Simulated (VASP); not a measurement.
# HBr in VASP: further runs

Runs on HBr. Level: PBE+D3(BJ). Tasks: single point, relaxation of the atoms.

Program: VASP 6.6.1. These are calculated values, not measurements. Logs are shortened: lines on timing, memory, paths and dates and some standing lists are left out, and cuts for length are marked.

**1. The cell of the first run**

The cell holds a molecule in a box, 2 atoms: a = 10.000 Å, b = 10.200 Å, c = 9.400 Å, α = 90.00°, β = 90.00°, γ = 90.00°.

**2. Single point, PBE+D3(BJ)**

The input, INCAR:

```
SYSTEM = HBr
ALGO     = Normal         ! electronic algorithm
EDIFF    = 1E-6           ! SCF threshold, eV
ENCUT    = 520            ! plane-wave cutoff, eV
GGA      = PE             ! functional
ISIF     = 2              ! what is computed and relaxed
ISMEAR   = 0              ! smearing method
IVDW     = 12             ! dispersion correction
LASPH    = .True.         ! aspherical terms in the spheres
LCHARG   = .False.        ! write CHGCAR
LREAL    = .False.        ! projectors in reciprocal space
LWAVE    = .False.        ! write WAVECAR
NBANDS   = 11             ! bands
NELM     = 60             ! most SCF steps
PREC     = Accurate       ! precision mode
SIGMA    = 0.01           ! smearing width, eV
```

The input, KPOINTS:

```
k-points
0
Gamma
  1 1 1
  0 0 0
```

The input, POSCAR:

```
HBr
1.0
   10.0000000000      0.0000000000      0.0000000000
    0.0000000000     10.2000000000      0.0000000000
    0.0000000000      0.0000000000      9.4000000000
H Br
1 1
Direct
    0.5504583341      0.5497284259      0.5000000000
    0.4495416659      0.4502715741      0.5000000000
```

Potentials or basis: VASP PAW PBE potentials, release 64 (H, Br).

Started as:

```sh
cat potpaw_PBE.64/H/POTCAR potpaw_PBE.64/Br/POTCAR > POTCAR
mpirun -np 1 vasp_gam > vasp.out
```

OUTCAR:

```text
SYSTEM = HBr
   EDIFF = 1E-6
   ENCUT = 520
   GGA = PE
   ISIF = 2
   ISMEAR = 0
   IVDW = 12
   LASPH = .True.
   LREAL = .False.
   NELM = 60
   PREC = Accurate
 IVDW          = 12

 ion  position               nearest neighbor table
   1  0.550  0.550  0.500-   2 1.43
   2  0.450  0.450  0.500-   1 1.43

  LATTYP: Found a simple orthorhombic cell.
 ALAT       =     9.4000000000
 B/A-ratio  =     1.0638297872
 C/A-ratio  =     1.0851063830

  Lattice vectors:

 A1 = (   0.0000000000,   0.0000000000,   9.4000000000)
 A2 = (  10.0000000000,   0.0000000000,   0.0000000000)
 A3 = (   0.0000000000,  10.2000000000,   0.0000000000)

Analysis of symmetry for initial positions (statically):
=====================================================================
 Subroutine PRICEL returns:
 Original cell was already a primitive cell.

 Routine SETGRP: Setting up the symmetry group for a
 simple orthorhombic supercell.

 Subroutine GETGRP returns: Found  2 space group operations
 (whereof  2 operations were pure point group operations)
 out of a pool of  8 trial point group operations.

The static configuration has the point symmetry C_1h.

Analysis of symmetry for dynamics (positions and initial velocities):
=====================================================================
 Subroutine PRICEL returns:
 Original cell was already a primitive cell.

 Routine SETGRP: Setting up the symmetry group for a
 simple orthorhombic supercell.

 Subroutine GETGRP returns: Found  2 space group operations
 (whereof  2 operations were pure point group operations)
 out of a pool of  8 trial point group operations.

The dynamic configuration has the point symmetry C_1h.

 Subroutine INISYM returns: Found  2 space group operations
 (whereof  2 operations are pure point group operations),
 and found     1 'primitive' translations

----------------------------------------------------------------------------------------

                                     Primitive cell

  volume of cell :     958.8000

  direct lattice vectors                    reciprocal lattice vectors
    10.000000000  0.000000000  0.000000000     0.100000000  0.000000000  0.000000000
     0.000000000 10.200000000  0.000000000     0.000000000  0.098039216  0.000000000
     0.000000000  0.000000000  9.400000000     0.000000000  0.000000000  0.106382979

  length of vectors
    10.000000000 10.200000000  9.400000000     0.100000000  0.098039216  0.106382979

  position of ions in fractional coordinates (direct lattice)
     0.550458334  0.549728426  0.500000000
     0.449541666  0.450271574  0.500000000

  ion indices of the primitive-cell ions
   primitive index   ion index
                 1           1
                 2           2

----------------------------------------------------------------------------------------

 KPOINTS: k-points

Automatic generation of k-mesh.
 Grid dimensions read from file:
 generate k-points for:    1    1    1

 Generating k-lattice:

  Cartesian coordinates                     Fractional coordinates (reciprocal lattice)
     0.100000000  0.000000000  0.000000000     1.000000000  0.000000000  0.000000000
     0.000000000  0.098039216  0.000000000     0.000000000  1.000000000  0.000000000
     0.000000000  0.000000000  0.106382979     0.000000000  0.000000000  1.000000000

  Length of vectors
     0.100000000  0.098039216  0.106382979

  Shift w.r.t. Gamma in fractional coordinates (k-lattice)
     0.000000000  0.000000000  0.000000000

 Subroutine IBZKPT returns following result:
 ===========================================

 Found      1 irreducible k-points:

 Following reciprocal coordinates:
            Coordinates               Weight
  0.000000  0.000000  0.000000      1.000000
   k-points           NKPTS =      1   k-points in BZ     NKDIM =      1   number of bands    NBANDS=     11
   number of dos      NEDOS =    301   number of ions     NIONS =      2
   total plane-waves  NPLWV = 448000
   dimension x,y,z NGX =    80 NGY =   80 NGZ =   70
   dimension x,y,z NGXF=   160 NGYF=  160 NGZF=  140
   ions per type =               1   1
   NGX,Y,Z   is equivalent  to a cutoff of  13.30, 13.04, 12.38 a.u.
   NGXF,Y,Z  is equivalent  to a cutoff of  26.60, 26.08, 24.76 a.u.
 SYSTEM =  HBr
   PREC   = accura    normal or accurate (medium, high low for compatibility)
   ISTART =      0    job   : 0-new  1-cont  2-samecut
   ICHARG =      2    charge: 1-file 2-atom 10-const
   ISPIN  =      1    spin polarized calculation?
   LNONCOLLINEAR =      F non collinear calculations
   LSORBIT =      F    spin-orbit coupling
   LASPH  =      T    aspherical Exc in radial PAW
   ENCUT  =  520.0 eV  38.22 Ry    6.18 a.u.  18.59 18.97 17.48*2*pi/ulx,y,z
   NELM   =     60;   NELMIN=  2; NELMDL= -5     # of ELM steps
   EDIFF  = 0.1E-05   stopping-criterion for ELM
   LREAL  =      F    real-space projection
   EDIFFG = 0.1E-04   stopping-criterion for IOM
   NSW    =      0    number of steps for IOM
   IBRION =     -1    ionic relax: 0-MD 1-quasi-New 2-CG
   NFREE  =      0    steps in history (QN), initial steepest desc. (CG)
   ISIF   =      2    stress and relaxation
   ISYM   =      2    0-nonsym 1-usesym 2-fastsym
   POTIM  = 0.5000    time-step for ionic-motion
   TEBEG  =    0.0;   TEEND  =   0.0 temperature during run
   PSTRESS=    0.0 pullay stress
   NELECT =       8.0000    total number of electrons
   NUPDOWN=      -1.0000    fix difference up-down
   EMIN   =  10.00;   EMAX   =-10.00  energy-range for DOS
   EFERMI =   0.00;   METHOD = LEGACY
   ISMEAR =     0;   SIGMA  =   0.01  broadening in eV -4-tet -1-fermi 0-gaus
   EFERMI_NEDOS =   21; number of points for ismear=-14 and -15
   IALGO  =     38    algorithm
   IMIX   =      4    mixing-type and parameters
     AMIX     =   0.40;   BMIX     =  1.00
     AMIX_MAG =   1.60;   BMIX_MAG =  1.00
  volume/ion in A,a.u.               =     479.40      3235.15
  Fermi-wavevector in a.u.,A,eV,Ry     =   0.332044  0.627472  1.500085  0.110253
  Thomas-Fermi vector in A             =   1.228716
   LORBIT       =      0    0 simple, 1 ext, 2 COOP (PROOUT), +10 PAW based schemes
   GGA     = PE    functional components
   LHFCALC =     F    Hartree Fock is set to
   AEXX    =    0.0000 exact exchange contribution
   IVDW    =    12    specifies the selected vdW correction
   LEPSILON=     F    determine dielectric tensor
   LRPA    =     F    only Hartree local field effects (RPA)
 non-spin polarized calculation
 Gauss-broadening in eV      SIGMA  =   0.01
  energy-cutoff  :      520.00
  volume of cell :      958.80
 maximum number of plane-waves:     12920
 NGX is ok and might be reduce to    80
   NGX = 37   NGY = 37   NGZ = 35

 number of electron       7.9999998 magnetization

 Free energy of the ion-electron system (eV)
  ---------------------------------------------------
  ext. energy  EPLUGINS =         0.00000000
  ---------------------------------------------------
  free energy    TOTEN  =        -5.38711784 eV

  energy without entropy =       -5.38711784  energy(sigma->0) =       -5.38711784

 E-fermi :  -7.1378     XC(G=0):  -0.8136

 val. band max:       -7.1934917012   @ k =   0.0000   0.0000   0.0000
 cond. band min:      -1.3213333433   @ k =   0.0000   0.0000   0.0000
 fundamental gap:      5.8721583579
 Fermi energy:        -7.1377910662

 k-point     1 :       0.0000    0.0000    0.0000
  band No.  band energies     occupation
      1     -20.2601      2.00000
      2     -10.8567      2.00000
      3      -7.1953      2.00000
      4      -7.1935      2.00000
      5      -1.3213      0.00000
      6      -0.0126      0.00000
      7       1.0309      0.00000
      8       1.0812      0.00000
      9       1.1785      0.00000
     10       1.2117      0.00000
     11       1.3493      0.00000

------------------------ aborting loop because EDIFF is reached ----------------------------------------

 Edisp (eV)   -0.01090

 E8    (eV) :    -0.0034

  FORCE on cell =-STRESS in cart. coord.  units (eV):
  Direction    XX          YY          ZZ          XY          YZ          ZX
  --------------------------------------------------------------------------------------
  -------------------------------------------------------------------------------------
  Total      -0.00074    -0.00068    -0.00847     0.01525     0.00000     0.00000
  in kB      -0.00124    -0.00114    -0.01415     0.02549     0.00000     0.00000
  external pressure =       -0.01 kB  Pullay stress =        0.00 kB

 VOLUME and BASIS-vectors are now :
 -----------------------------------------------------------------------------
  energy-cutoff  :      520.00
  volume of cell :      958.80
      direct lattice vectors                 reciprocal lattice vectors
    10.000000000  0.000000000  0.000000000     0.100000000  0.000000000  0.000000000
     0.000000000 10.200000000  0.000000000     0.000000000  0.098039216  0.000000000
     0.000000000  0.000000000  9.400000000     0.000000000  0.000000000  0.106382979

 POSITION                                       TOTAL-FORCE (eV/Angst)
 -----------------------------------------------------------------------------------
      5.50458      5.60723      4.70000         0.014087      0.014006      0.000000
      4.49542      4.59277      4.70000        -0.014087     -0.014006      0.000000
 -----------------------------------------------------------------------------------
    total drift:                               -0.000155      0.000002     -0.000000

  FREE ENERGIE OF THE ION-ELECTRON SYSTEM (eV)
  ---------------------------------------------------
  free  energy   TOTEN  =        -5.3980150607 eV

  energy  without entropy=       -5.3980150607  energy(sigma->0) =       -5.39801506
```

Wall time 43 s (1 thread of Intel Xeon Platinum 8488C (Sapphire Rapids), shared host); peak memory 0.77 GiB.

What came out:

```
Free energy                     : -5.3980 eV
Largest force                   : 0.020 eV/Å
Gap between the frontier levels : 5.87 eV
Dispersion energy per atom      : -0.005 eV
```

Forces in eV/Å, atoms in the order of the input:
```
H    0.014  0.014  0.000
Br  -0.014 -0.014  0.000
```

Levels at points of the mesh, in eV from the valence-band top:
```tsv
k point	band 1	band 2	band 3	band 4	band 5	band 6	band 7	band 8
(0.00, 0.00, 0.00)	-13.07	-3.66	0.00	0.00	5.87	7.18	8.22	8.27
```

**3. Relaxation of the atoms, PBE+D3(BJ)**

The input, INCAR:

```
SYSTEM = HBr
PREC = Accurate
ENCUT = 520
EDIFF = 1E-6
ISMEAR = 0
SIGMA = 0.01
LREAL = .False.
LASPH = .True.
NELM = 100
ALGO = Normal
ISIF = 2
LWAVE = .False.
LCHARG = .False.
GGA = PE
IVDW = 12
IBRION = 2
NSW = 80
EDIFFG = -0.01
```

The input, KPOINTS:

```
regular mesh
0
Gamma
  1 1 1
  0 0 0
```

The input, POSCAR:

```
HBr
1.0
   10.0000000000      0.0000000000      0.0000000000
    0.0000000000     10.2000000000      0.0000000000
    0.0000000000      0.0000000000      9.4000000000
H Br
1 1
Direct
    0.5519437382      0.5511927574      0.5000084618
    0.4480562618      0.4488072426      0.4999915382
```

Potentials or basis: VASP PAW PBE potentials, release 64 (H, Br).

Started as:

```sh
cat potpaw_PBE.64/H/POTCAR potpaw_PBE.64/Br/POTCAR > POTCAR
mpirun -np 1 vasp_gam > vasp.out
```

OUTCAR:

```text
SYSTEM = HBr
   PREC = Accurate
   ENCUT = 520
   EDIFF = 1E-6
   ISMEAR = 0
   LREAL = .False.
   LASPH = .True.
   NELM = 100
   ISIF = 2
   GGA = PE
   IVDW = 12
   IBRION = 2
   NSW = 80
   EDIFFG = -0.01
 IVDW          = 12

 ion  position               nearest neighbor table
   1  0.552  0.551  0.500-   2 1.47
   2  0.448  0.449  0.500-   1 1.47

  LATTYP: Found a simple orthorhombic cell.
 ALAT       =     9.4000000000
 B/A-ratio  =     1.0638297872
 C/A-ratio  =     1.0851063830

  Lattice vectors:

 A1 = (   0.0000000000,   0.0000000000,   9.4000000000)
 A2 = (  10.0000000000,   0.0000000000,   0.0000000000)
 A3 = (   0.0000000000,  10.2000000000,   0.0000000000)

Analysis of symmetry for initial positions (statically):
=====================================================================
 Subroutine PRICEL returns:
 Original cell was already a primitive cell.

 Routine SETGRP: Setting up the symmetry group for a
 simple orthorhombic supercell.

 Subroutine GETGRP returns: Found  1 space group operations
 (whereof  1 operations were pure point group operations)
 out of a pool of  8 trial point group operations.

The static configuration has the point symmetry C_1 .

Analysis of symmetry for dynamics (positions and initial velocities):
=====================================================================
 Subroutine PRICEL returns:
 Original cell was already a primitive cell.

 Routine SETGRP: Setting up the symmetry group for a
 simple orthorhombic supercell.

 Subroutine GETGRP returns: Found  1 space group operations
 (whereof  1 operations were pure point group operations)
 out of a pool of  8 trial point group operations.

The dynamic configuration has the point symmetry C_1 .

[... 66 lines left out ...]
   ISTART =      0    job   : 0-new  1-cont  2-samecut
   ICHARG =      2    charge: 1-file 2-atom 10-const
   ISPIN  =      1    spin polarized calculation?
   LNONCOLLINEAR =      F non collinear calculations
   LSORBIT =      F    spin-orbit coupling
   LASPH  =      T    aspherical Exc in radial PAW
   ENCUT  =  520.0 eV  38.22 Ry    6.18 a.u.  18.59 18.97 17.48*2*pi/ulx,y,z
   NELM   =    100;   NELMIN=  2; NELMDL= -5     # of ELM steps
   EDIFF  = 0.1E-05   stopping-criterion for ELM
   LREAL  =      F    real-space projection
   EDIFFG = -.1E-01   stopping-criterion for IOM
   NSW    =     80    number of steps for IOM
   IBRION =      2    ionic relax: 0-MD 1-quasi-New 2-CG
   NFREE  =      1    steps in history (QN), initial steepest desc. (CG)
   ISIF   =      2    stress and relaxation
   ISYM   =      2    0-nonsym 1-usesym 2-fastsym
   POTIM  = 0.5000    time-step for ionic-motion
   TEBEG  =    0.0;   TEEND  =   0.0 temperature during run
   PSTRESS=    0.0 pullay stress
   NELECT =       8.0000    total number of electrons
   NUPDOWN=      -1.0000    fix difference up-down
   EMIN   =  10.00;   EMAX   =-10.00  energy-range for DOS
   EFERMI =   0.00;   METHOD = LEGACY
   ISMEAR =     0;   SIGMA  =   0.01  broadening in eV -4-tet -1-fermi 0-gaus
   EFERMI_NEDOS =   21; number of points for ismear=-14 and -15
   IALGO  =     38    algorithm
   IMIX   =      4    mixing-type and parameters
     AMIX     =   0.40;   BMIX     =  1.00
     AMIX_MAG =   1.60;   BMIX_MAG =  1.00
  volume/ion in A,a.u.               =     479.40      3235.15
  Fermi-wavevector in a.u.,A,eV,Ry     =   0.332044  0.627472  1.500085  0.110253
  Thomas-Fermi vector in A             =   1.228716
   LORBIT       =      0    0 simple, 1 ext, 2 COOP (PROOUT), +10 PAW based schemes
   GGA     = PE    functional components
   LHFCALC =     F    Hartree Fock is set to
   AEXX    =    0.0000 exact exchange contribution
   IVDW    =    12    specifies the selected vdW correction
   LEPSILON=     F    determine dielectric tensor
   LRPA    =     F    only Hartree local field effects (RPA)
 conjugate gradient relaxation of ions
 non-spin polarized calculation
 Gauss-broadening in eV      SIGMA  =   0.01
  energy-cutoff  :      520.00
  volume of cell :      958.80
 maximum number of plane-waves:     12920
 NGX is ok and might be reduce to    80
   NGX = 37   NGY = 37   NGZ = 35

--------------------------------------- Ionic step        1  -------------------------------------------

 number of electron       7.9999999 magnetization

 Free energy of the ion-electron system (eV)
  ---------------------------------------------------
  ext. energy  EPLUGINS =         0.00000000
  ---------------------------------------------------
  free energy    TOTEN  =        -5.36797382 eV

  energy without entropy =       -5.36797382  energy(sigma->0) =       -5.36797382

------------------------ aborting loop because EDIFF is reached ----------------------------------------

 Edisp (eV)   -0.01089

 E8    (eV) :    -0.0034
[... 71 lines left out ...]
--------------------------------------- Ionic step        3  -------------------------------------------

 number of electron       7.9999998 magnetization

 Free energy of the ion-electron system (eV)
  ---------------------------------------------------
  ext. energy  EPLUGINS =         0.00000000
  ---------------------------------------------------
  free energy    TOTEN  =        -5.38712603 eV

  energy without entropy =       -5.38712603  energy(sigma->0) =       -5.38712603

 E-fermi :  -7.1411     XC(G=0):  -0.8158

 val. band max:       -7.1931523465   @ k =   0.0000   0.0000   0.0000
 cond. band min:      -1.3250229806   @ k =   0.0000   0.0000   0.0000
 fundamental gap:      5.8681293658
 Fermi energy:        -7.1411406717

 k-point     1 :       0.0000    0.0000    0.0000
  band No.  band energies     occupation
      1     -20.2580      2.00000
      2     -10.8546      2.00000
      3      -7.1949      2.00000
      4      -7.1932      2.00000
      5      -1.3250      0.00000
      6      -0.0149      0.00000
      7       1.0315      0.00000
      8       1.0847      0.00000
[... 31 lines left out ...]
  FREE ENERGIE OF THE ION-ELECTRON SYSTEM (eV)
  ---------------------------------------------------
  free  energy   TOTEN  =        -5.3980231821 eV

  energy  without entropy=       -5.3980231821  energy(sigma->0) =       -5.39802318

 reached required accuracy - stopping structural energy minimisation
```

OSZICAR:

```text
N       E                     dE             d eps       ncg     rms          rms(c)
DAV:   1     0.656089950206E+02    0.65609E+02   -0.17415E+03    16   0.550E+02
DAV:   2     0.157830700050E+02   -0.49826E+02   -0.49826E+02    32   0.451E+01
DAV:   3    -0.474649628388E+01   -0.20530E+02   -0.20530E+02    24   0.568E+01
[... 40 lines left out ...]
DAV:   8    -0.538711162468E+01   -0.45666E-05   -0.15227E-07    32   0.246E-03    0.174E-03
DAV:   9    -0.538712239871E+01   -0.10774E-04   -0.97571E-07    32   0.416E-03    0.112E-03
DAV:  10    -0.538712367965E+01   -0.12809E-05   -0.29788E-08    32   0.903E-04    0.839E-04
DAV:  11    -0.538712560494E+01   -0.19253E-05   -0.93810E-08    32   0.142E-03    0.670E-05
DAV:  12    -0.538712603135E+01   -0.42641E-06   -0.14429E-08    32   0.549E-04
   3 F= -.53980232E+01 E0= -.53980232E+01  d E =-.191557E-01
```

CONTCAR:

```text
HBr
   1.00000000000000
    10.0000000000000000    0.0000000000000000    0.0000000000000000
     0.0000000000000000   10.1999999999999993    0.0000000000000000
     0.0000000000000000    0.0000000000000000    9.4000000000000004
  H               Br
     1     1
Direct
     0.5504858576701803    0.5497553184253591    0.5000082287423775
     0.4495141423298197    0.4502446815746410    0.4999917712576225

  0.00000000E+00  0.00000000E+00  0.00000000E+00
  0.00000000E+00  0.00000000E+00  0.00000000E+00
```

It took 97 s on 1 thread of Intel Xeon Platinum 8488C (Sapphire Rapids), shared host; peak memory 0.89 GiB.

Results:

```yaml
Free_energy: -5.3980 eV
Energy_gained_by_relaxing: 9.6 meV/atom
Ionic_steps: 3
Gap_between_the_frontier_levels: 5.87 eV
Dispersion_energy_per_atom: -0.005 eV
```

Step by step:
```csv
step,energy change (eV),largest force (eV/Å),pressure (GPa)
1,0.0000,0.8950,-0.08
2,0.0071,1.2130,0.09
3,-0.0192,0.0012,0.00
```

Final structure:
```
H Br
1.0
    10.00000    0.00000    0.00000
     0.00000   10.20000    0.00000
     0.00000    0.00000    9.40000
H Br
1 1
Direct
  0.55049 0.54976 0.50001
  0.44951 0.45024 0.49999
```

Levels at points of the mesh, in eV from the valence-band top:
```csv
k point,band 1,band 2,band 3,band 4,band 5,band 6,band 7,band 8
"(0.00, 0.00, 0.00)",-13.06,-3.66,0.00,0.00,5.87,7.18,8.22,8.28
```
